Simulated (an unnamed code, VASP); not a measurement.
**Two plane-wave programs on Al**

INCAR

```
SYSTEM = Al
PREC = Accurate
ENCUT = 520
EDIFF = 1E-6
ISMEAR = 0
SIGMA = 0.15
LREAL = .FALSE.
LASPH = .TRUE.
NELM = 80
ALGO = Fast
ISIF = 2
LWAVE = .FALSE.
LCHARG = .FALSE.
GGA = PE
NBANDS = 14
```

The input KPOINTS:

```
Automatic mesh
0
G
  16 16 5
  0 0 0
```

File POSCAR:

```
Al
1.0
   -1.6174623135      1.6174623135     -1.6174623135
   -1.6174623135     -1.6174623135      1.6174623135
   -0.9704773881      6.1463567915      6.7933417169
Al
4
Direct
   -0.1750000000     -0.3500000000      0.8750000000
    0.4750000000      0.4500000000      0.1250000000
   -0.0750000000     -0.1500000000      0.3750000000
    0.3750000000      0.2500000000      0.6250000000
```

Input for the unnamed code:

```yaml
crystal:
  lattice:
    - [-1.6174623135, 1.6174623135, -1.6174623135]
    - [-1.6174623135, -1.6174623135, 1.6174623135]
    - [-0.9704773881, 6.1463567915, 6.7933417169]
  atoms:
    - { symbol: Al, position: [-0.175, -0.35, 0.875] }
    - { symbol: Al, position: [0.475, 0.45, 0.125] }
    - { symbol: Al, position: [-0.075, -0.15, 0.375] }
    - { symbol: Al, position: [0.375, 0.25, 0.625] }
basis:
  ecutwfc: 420
kpoints:
  mp_grid: { grid: [16, 16, 5] }
hamiltonian:
  xc: pbe
  pseudopotentials: { kind: paw, paw: { folder: soft_1 } }
scf:
  occupations: { method: gaussian, width: 0.15 }
output:
  forces: true
  stress: true
  eigenvalues: true
  write_density: true
  write_potential: true
  elf: true
  volumetric_format: npy
```

Alike in both runs: task single point; functional PBE; k mesh 16 × 16 × 5; occupations gaussian, width 0.15 eV; no spin polarisation.

|  | VASP | unnamed code |
| --- | --- | --- |
| version | VASP 6.6.1 | unnamed code |
| potentials or method | VASP PAW PBE potentials, release 64 (Al) | scalar-relativistic, plane waves, PAW |
| plane-wave cutoff (eV) | 520 | 420 |
| valence electrons in the cell | 12 | 12 |

The unnamed code gave:

* gap on the k mesh at the Fermi level (eV): none
* pressure (GPa): 2.3
* traceless stress, the component that is largest in VASP (GPa): 3.39
* rms of the force components (eV/Å): 0.571

Task: Estimate VASP's values.

Result: gap on the k mesh at the Fermi level (eV): none; pressure (GPa): 2.3; traceless stress, the component that is largest in VASP (GPa): 3.40; rms of the force components (eV/Å): 0.572.

Atom by atom the forces differ by 0.001 eV/Å (rms over components). A gap of «none» marks a metal or a gap that the smearing closes. With one functional, cell and mesh, what is left measures potentials, basis and numerics.

How long it took:

|  | unnamed code | VASP |
| --- | --- | --- |
| wall time | 44 s | not given |
| run on | 2 threads | 1 core |
| processor | Arm Neoverse N1 | Intel Xeon 6975P-C (Granite Rapids) |
| launch command | `dft run input.yaml --threads 2 --pin off --max-ram 4096MiB --backend cpu --events-out ev --progress --plain --runs-dir out` | `mpirun -np 1 vasp_std > vasp.out` |

Each time is that of a single run on a shared host, so it is rough. A time includes anything else that the run computed. The unnamed code was a development build. These times show the scale of the cost.
